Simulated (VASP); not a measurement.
A run of VASP 6.6.1 is set up as follows.

Contents of INCAR:

```
PREC = Accurate
ENCUT = 500
EDIFF = 1E-6
ISMEAR = 0
SIGMA = 0.1
LREAL = False
LASPH = True
NELM = 120
ALGO = Normal
ISIF = 2
LWAVE = False
LCHARG = False
GGA = PE
NBANDS = 12
GGA_COMPAT = False
```

Contents of KPOINTS:

```
Automatic mesh
0
Gamma
  4 4 4
```

The input POSCAR:

```
Ag
1.0
    0.0000000000      2.0794746111      2.0794746111
    2.0794746111      0.0000000000      2.0794746111
    2.0794746111      2.0794746111      0.0000000000
Ag
1
Direct
    0.0000000000      0.0000000000      0.0000000000
```

Potentials or basis: VASP PAW PBE potentials, release 64 (Ag).

The run is started by

```bash
$ cat potpaw_PBE.64/Ag/POTCAR > POTCAR
$ mpirun -np 1 vasp_std > vasp.out
```

Task: What does it give for the pressure?

Result: -0.1 GPa.

Task: Predict the band gap on the k mesh.

Result: Zero (an odd number of electrons rules out a gap without spin polarisation).

Caveat: the k points lie up to 0.65 Å⁻¹ apart, too coarse for converged energies and pressures of a metal; the cell differs from its parent crystal (atoms taken out, then relaxed in part).

Cost: the PBE single point behind this needed 4.3 s of wall time on one MPI rank of Intel Xeon 8259CL. The host was shared with other jobs, which can slow a run.
